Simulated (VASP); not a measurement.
# NbSN (P4/nmm) in VASP: electric field gradients with PBE+D4

Aim: the electric field gradients of NbSN with PBE+D4.

All numbers are computed with VASP 6.6.1; they aren't measurements. Logs are shortened: lines on timing, memory, paths and dates and some standing lists are left out, and cuts for length are marked.

### Step 1. The cell of the first run

The structure is tetragonal, space group P4/nmm (No. 129). Conventional cell: a = 3.592 Å, b = 3.592 Å, c = 6.122 Å, α = 90.00°, β = 90.00°, γ = 90.00°. Nb (site symmetry 4mm) has 4 N at 2.13 Å and 5 S at 2.63 to 2.81 Å within 2.9 Å. S (site symmetry 4mm) has 6 Nb at 2.63 to 3.49 Å and 8 S at 2.91 to 3.59 Å and 4 N at 2.96 Å within 3.6 Å. Within 2.8 Å of N (site symmetry -4m2) lie 4 Nb at 2.13 Å and 4 N at 2.54 Å.

### Step 2. Electric field gradients, PBE+D4

File INCAR:

```
  ALGO = Normal
  EDIFF = 1E-8
  ENCUT = 520
  GGA = PE
  GGA_COMPAT = F
  ISIF = 2
  ISMEAR = -1
  IVDW = 13
  LASPH = T
  LCHARG = F
  LEFG = T
  LREAL = F
  LWAVE = F
  NBANDS = 33
  NELM = 120
  PREC = Accurate
  SIGMA = 0.05
```

File KPOINTS:

```
k-points
0
Gamma
  5 5 3
```

File POSCAR:

```
NbSN
1.0
    3.5921760000      0.0000000000      0.0000000000
    0.0000000000      3.5921760000      0.0000000000
    0.0000000000      0.0000000000      6.1223160000
Nb S N
2 2 2
Direct
    0.5000000000      0.0000000000      0.1860820000
    0.0000000000      0.5000000000      0.8139180000
    0.5000000000      0.0000000000      0.6164600000
    0.0000000000      0.5000000000      0.3835400000
    0.5000000000      0.5000000000      0.0000000000
    0.0000000000      0.0000000000      0.0000000000
```

Potentials or basis: VASP PAW PBE potentials, release 64 (Nb_sv, S, N).

On the command line:

```
$ cat potpaw_PBE.64/Nb_sv/POTCAR potpaw_PBE.64/S/POTCAR potpaw_PBE.64/N/POTCAR > POTCAR
$ mpirun -np 1 vasp_std > vasp.out
```

OUTCAR:

```text
EDIFF = 1E-8
   ENCUT = 520
   GGA = PE
   ISIF = 2
   ISMEAR = -1
   IVDW = 13
   LASPH = T
   LREAL = F
   NELM = 120
   PREC = Accurate

 ion  position               nearest neighbor table
   1  0.500  0.000  0.186-   5 2.13   6 2.13   5 2.13   6 2.13   3 2.63   4 2.81   4 2.81   4 2.81
                             4 2.81
   2  0.000  0.500  0.814-   5 2.13   6 2.13   6 2.13   5 2.13   4 2.63   3 2.81   3 2.81   3 2.81
                             3 2.81
   3  0.500  0.000  0.616-   1 2.63   2 2.81   2 2.81   2 2.81   2 2.81
   4  0.000  0.500  0.384-   2 2.63   1 2.81   1 2.81   1 2.81   1 2.81
   5  0.500  0.500  0.000-   1 2.13   2 2.13   1 2.13   2 2.13
   6  0.000  0.000  0.000-   1 2.13   2 2.13   2 2.13   1 2.13

  LATTYP: Found a simple tetragonal cell.
 ALAT       =     3.5921760000
 C/A-ratio  =     1.7043474485

  Lattice vectors:

 A1 = (   3.5921760000,   0.0000000000,   0.0000000000)
 A2 = (   0.0000000000,   3.5921760000,   0.0000000000)
 A3 = (   0.0000000000,   0.0000000000,   6.1223160000)

Analysis of symmetry for initial positions (statically):
=====================================================================
 Subroutine PRICEL returns:
 Original cell was already a primitive cell.

 Routine SETGRP: Setting up the symmetry group for a
 simple tetragonal supercell.

 Subroutine GETGRP returns: Found 16 space group operations
 (whereof  8 operations were pure point group operations)
 out of a pool of 16 trial point group operations.

The static configuration has the point symmetry D_2d.
 The point group associated with its full space group is D_4h.

Analysis of symmetry for dynamics (positions and initial velocities):
=====================================================================
 Subroutine PRICEL returns:
 Original cell was already a primitive cell.

 Routine SETGRP: Setting up the symmetry group for a
 simple tetragonal supercell.

 Subroutine GETGRP returns: Found 16 space group operations
 (whereof  8 operations were pure point group operations)
 out of a pool of 16 trial point group operations.

The dynamic configuration has the point symmetry D_2d.
 The point group associated with its full space group is D_4h.

 Subroutine INISYM returns: Found 16 space group operations
 (whereof  8 operations are pure point group operations),
 and found     1 'primitive' translations

----------------------------------------------------------------------------------------

                                     Primitive cell

  volume of cell :      79.0007

  direct lattice vectors                    reciprocal lattice vectors
     3.592176000  0.000000000  0.000000000     0.278382796  0.000000000  0.000000000
     0.000000000  3.592176000  0.000000000     0.000000000  0.278382796  0.000000000
     0.000000000  0.000000000  6.122316000     0.000000000  0.000000000  0.163336881

  length of vectors
     3.592176000  3.592176000  6.122316000     0.278382796  0.278382796  0.163336881

  position of ions in fractional coordinates (direct lattice)
     0.500000000  0.000000000  0.186082000
     0.000000000  0.500000000  0.813918000
     0.500000000  0.000000000  0.616460000
     0.000000000  0.500000000  0.383540000
     0.500000000  0.500000000  0.000000000
     0.000000000  0.000000000  0.000000000

  ion indices of the primitive-cell ions
   primitive index   ion index
                 1           1
                 2           2
                 3           3
                 4           4
                 5           5
                 6           6

----------------------------------------------------------------------------------------

 KPOINTS: k-points

Automatic generation of k-mesh.
 Grid dimensions read from file:
 generate k-points for:    5    5    3

 Generating k-lattice:

  Cartesian coordinates                     Fractional coordinates (reciprocal lattice)
     0.055676559  0.000000000  0.000000000     0.200000000  0.000000000  0.000000000
     0.000000000  0.055676559  0.000000000     0.000000000  0.200000000  0.000000000
     0.000000000  0.000000000  0.054445627     0.000000000  0.000000000  0.333333333

  Length of vectors
     0.055676559  0.055676559  0.054445627

  Shift w.r.t. Gamma in fractional coordinates (k-lattice)
     0.000000000  0.000000000  0.000000000

 Subroutine IBZKPT returns following result:
 ===========================================

 Found     12 irreducible k-points:

 Following reciprocal coordinates:
            Coordinates               Weight
  0.000000  0.000000  0.000000      1.000000
  0.200000  0.000000  0.000000      4.000000
  0.400000  0.000000  0.000000      4.000000
  0.200000  0.200000  0.000000      4.000000
  0.400000  0.200000  0.000000      8.000000
  0.400000  0.400000  0.000000      4.000000
  0.000000  0.000000  0.333333      2.000000
  0.200000  0.000000  0.333333      8.000000
  0.400000  0.000000  0.333333      8.000000
  0.200000  0.200000  0.333333      8.000000
  0.400000  0.200000  0.333333     16.000000
  0.400000  0.400000  0.333333      8.000000
   k-points           NKPTS =     12   k-points in BZ     NKDIM =     12   number of bands    NBANDS=     33
   number of dos      NEDOS =    301   number of ions     NIONS =      6
   total plane-waves  NPLWV =  37632
   dimension x,y,z NGX =    28 NGY =   28 NGZ =   48
   dimension x,y,z NGXF=    56 NGYF=   56 NGZF=   96
   ions per type =               2   2   2
   NGX,Y,Z   is equivalent  to a cutoff of  12.96, 12.96, 13.03 a.u.
   NGXF,Y,Z  is equivalent  to a cutoff of  25.92, 25.92, 26.07 a.u.
 SYSTEM =  unknown system
   PREC   = accura    normal or accurate (medium, high low for compatibility)
   ISTART =      0    job   : 0-new  1-cont  2-samecut
   ICHARG =      2    charge: 1-file 2-atom 10-const
   ISPIN  =      1    spin polarized calculation?
   LNONCOLLINEAR =      F non collinear calculations
   LSORBIT =      F    spin-orbit coupling
   LASPH  =      T    aspherical Exc in radial PAW
   ENCUT  =  520.0 eV  38.22 Ry    6.18 a.u.   6.68  6.68 11.38*2*pi/ulx,y,z
   NELM   =    120;   NELMIN=  2; NELMDL= -5     # of ELM steps
   EDIFF  = 0.1E-07   stopping-criterion for ELM
   LREAL  =      F    real-space projection
   EDIFFG = 0.1E-06   stopping-criterion for IOM
   NSW    =      0    number of steps for IOM
   IBRION =     -1    ionic relax: 0-MD 1-quasi-New 2-CG
   NFREE  =      0    steps in history (QN), initial steepest desc. (CG)
   ISIF   =      2    stress and relaxation
   ISYM   =      2    0-nonsym 1-usesym 2-fastsym
   POTIM  = 0.5000    time-step for ionic-motion
   TEBEG  =    0.0;   TEEND  =   0.0 temperature during run
   PSTRESS=    0.0 pullay stress
   NELECT =      48.0000    total number of electrons
   NUPDOWN=      -1.0000    fix difference up-down
   EMIN   =  10.00;   EMAX   =-10.00  energy-range for DOS
   EFERMI =   0.00;   METHOD = LEGACY
   ISMEAR =    -1;   SIGMA  =   0.05  broadening in eV -4-tet -1-fermi 0-gaus
   EFERMI_NEDOS =   21; number of points for ismear=-14 and -15
   IALGO  =     38    algorithm
   IMIX   =      4    mixing-type and parameters
     AMIX     =   0.40;   BMIX     =  1.00
     AMIX_MAG =   1.60;   BMIX_MAG =  1.00
  volume/ion in A,a.u.               =      13.17        88.85
  Fermi-wavevector in a.u.,A,eV,Ry     =   1.386580  2.620256 26.158616  1.922604
  Thomas-Fermi vector in A             =   2.510882
   LORBIT       =      0    0 simple, 1 ext, 2 COOP (PROOUT), +10 PAW based schemes
   GGA     = PE    functional components
   LHFCALC =     F    Hartree Fock is set to
   AEXX    =    0.0000 exact exchange contribution
   IVDW    =    13    specifies the selected vdW correction
   LEPSILON=     F    determine dielectric tensor
   LRPA    =     F    only Hartree local field effects (RPA)
 non-spin polarized calculation
  energy-cutoff  :      520.00
  volume of cell :       79.00
 maximum number of plane-waves:      2144
 NGX is ok and might be reduce to    28

 number of electron      47.9999993 magnetization

 Free energy of the ion-electron system (eV)
  ---------------------------------------------------
  ext. energy  EPLUGINS =         0.00000000
  ---------------------------------------------------
  free energy    TOTEN  =       -50.01803452 eV

  energy without entropy =      -50.01400831  energy(sigma->0) =      -50.01602142

 E-fermi :   9.8239     XC(G=0): -12.0112

 val. band max:        9.7993949581   @ k =   0.0000   0.0000   0.3333
 cond. band min:       9.9845596532   @ k =   0.0000   0.0000   0.0000
 fundamental gap:      0.1851646951
 Fermi energy:         9.8238522690

 k-point     1 :       0.0000    0.0000    0.0000
  band No.  band energies     occupation
      1     -46.3175      2.00000
      2     -46.2867      2.00000
      3     -22.4766      2.00000
      4     -22.3343      2.00000
      5     -22.3343      2.00000
      6     -22.2345      2.00000
[... 25 lines left out ...]
     32      15.4004      0.00000
     33      15.4013      0.00000

 k-point     2 :       0.2000    0.0000    0.0000
  band No.  band energies     occupation
      1     -46.3121      2.00000
      2     -46.2872      2.00000
      3     -22.4745      2.00000
      4     -22.3963      2.00000
      5     -22.3210      2.00000
      6     -22.2706      2.00000
[... 25 lines left out ...]
     32      14.6568      0.00000
     33      15.0951      0.00000
[... 322 lines left out ...]
     32      13.9106      0.00000
     33      14.3040      0.00000

 k-point    12 :       0.4000    0.4000    0.3333
  band No.  band energies     occupation
      1     -46.2904      2.00000
      2     -46.2875      2.00000
      3     -22.5115      2.00000
      4     -22.5036      2.00000
      5     -22.3554      2.00000
      6     -22.3194      2.00000
[... 25 lines left out ...]
     32      13.3761      0.00000
     33      14.5073      0.00000

------------------------ aborting loop because EDIFF is reached ----------------------------------------

  DFT-D4 for vdW energy calculation

  Edisp (eV):   -2.12006

  FORCE on cell =-STRESS in cart. coord.  units (eV):
  Direction    XX          YY          ZZ          XY          YZ          ZX
  --------------------------------------------------------------------------------------
  -------------------------------------------------------------------------------------
  Total      -4.09325    -4.09325    -4.13736     0.00000     0.00000     0.00000
  in kB     -83.01337   -83.01337   -83.90789     0.00000     0.00000     0.00000
  external pressure =      -83.31 kB  Pullay stress =        0.00 kB

 VOLUME and BASIS-vectors are now :
 -----------------------------------------------------------------------------
  energy-cutoff  :      520.00
  volume of cell :       79.00
      direct lattice vectors                 reciprocal lattice vectors
     3.592176000  0.000000000  0.000000000     0.278382796  0.000000000  0.000000000
     0.000000000  3.592176000  0.000000000     0.000000000  0.278382796  0.000000000
     0.000000000  0.000000000  6.122316000     0.000000000  0.000000000  0.163336881

 POSITION                                       TOTAL-FORCE (eV/Angst)
 -----------------------------------------------------------------------------------
      1.79609      0.00000      1.13925         0.000000     -0.000000     -0.642049
      0.00000      1.79609      4.98306        -0.000000     -0.000000      0.642049
      1.79609      0.00000      3.77416         0.000000     -0.000000     -0.008659
      0.00000      1.79609      2.34815        -0.000000     -0.000000      0.008659
      1.79609      1.79609      0.00000        -0.000000      0.000000      0.000000
      0.00000      0.00000      0.00000        -0.000000     -0.000000      0.000000
 -----------------------------------------------------------------------------------
    total drift:                                0.000000      0.000000      0.000000

  FREE ENERGIE OF THE ION-ELECTRON SYSTEM (eV)
  ---------------------------------------------------
  free  energy   TOTEN  =       -52.1380902259 eV

  energy  without entropy=      -52.1340640173  energy(sigma->0) =      -52.13607712

 Electric field gradients (V/A^2)
---------------------------------------------------------------------
 ion       V_xx      V_yy      V_zz      V_xy      V_xz      V_yz
---------------------------------------------------------------------
   1       7.759     7.759   -15.517     0.000    -0.000    -0.000
   2       7.759     7.759   -15.517    -0.000    -0.000     0.000
   3     -10.003   -10.003    20.006     0.000     0.000     0.000
   4     -10.003   -10.003    20.006    -0.000    -0.000    -0.000
   5      -3.318    -3.318     6.637     0.000    -0.000    -0.000
   6      -3.318    -3.318     6.637    -0.000    -0.000     0.000
---------------------------------------------------------------------

 Electric field gradients after diagonalization (V/A^2)
 (convention: |V_zz| > |V_xx| > |V_yy|)
----------------------------------------------------------------------
 ion       V_xx      V_yy      V_zz     asymmetry (V_yy - V_xx)/ V_zz
----------------------------------------------------------------------
   1       7.759     7.759   -15.517       0.000
   2       7.759     7.759   -15.517       0.000
   3     -10.003   -10.003    20.006       0.000
   4     -10.003   -10.003    20.006       0.000
   5      -3.318    -3.318     6.637       0.000
   6      -3.318    -3.318     6.637       0.000
----------------------------------------------------------------------

           NMR quadrupolar parameters

 Cq : quadrupolar parameter    Cq=e*Q*V_zz/h
 eta: asymmetry parameters     (V_yy - V_xx)/ V_zz
 Q  : nuclear electric quadrupole moment in mb (millibarn)
----------------------------------------------------------------------
 ion       Cq(MHz)       eta       Q (mb)
----------------------------------------------------------------------
   1      -0.038       0.000       1.000
   2      -0.038       0.000       1.000
   3       0.048       0.000       1.000
   4       0.048       0.000       1.000
   5       0.016       0.000       1.000
   6       0.016       0.000       1.000
----------------------------------------------------------------------
```

Run time: 50 s. Hardware: 1 thread of Intel Xeon 8481C, shared host; peak memory 0.19 GiB.

Results:

| Quantity | Value |
| --- | --- |
| Free energy | -52.1381 eV |
| Pressure | -8.3 GPa |
| Largest force | 0.642 eV/Å |
| Band gap on the k mesh | zero (bands 24 and 25 overlap by 0.19 eV) |
| Largest electric field gradient by atom | Nb -15.5; S +20.0; N +6.6 V/Å² |
| Dispersion energy per atom | -0.353 eV |

Forces in eV/Å, atoms in the order of the input:
```
Nb   0.000  0.000 -0.642
Nb   0.000  0.000  0.642
S    0.000  0.000 -0.009
S    0.000  0.000  0.009
N    0.000  0.000  0.000
N    0.000  0.000  0.000
```

Stress tensor (GPa, compression positive):
```
-8.30  0.00  0.00
 0.00 -8.30  0.00
 0.00  0.00 -8.39
```

Levels at points of the mesh, in eV from the Fermi level:
```csv
k point,band 22,band 23,band 24,band 25,band 26,band 27
"(0.00, 0.00, 0.00)",-2.36,-0.09,0.16,0.16,0.93,0.95
```

Electric field gradients, principal values (V/Å²):
| atom | least | middle | greatest (by size) |
| --- | --- | --- | --- |
| 1 Nb | 7.759 | 7.759 | -15.517 |
| 2 Nb | 7.759 | 7.759 | -15.517 |
| 3 S | -10.003 | -10.003 | 20.006 |
| 4 S | -10.003 | -10.003 | 20.006 |
| 5 N | -3.318 | -3.318 | 6.637 |
| 6 N | -3.318 | -3.318 | 6.637 |

Caveat: the cell stands under tension; without QUAD_EFG the Cq values of the log hold for a quadrupole moment of 1 mb, not for the nuclei.

The gap in the log of VASP goes by the Fermi energy; the results here count the filled bands.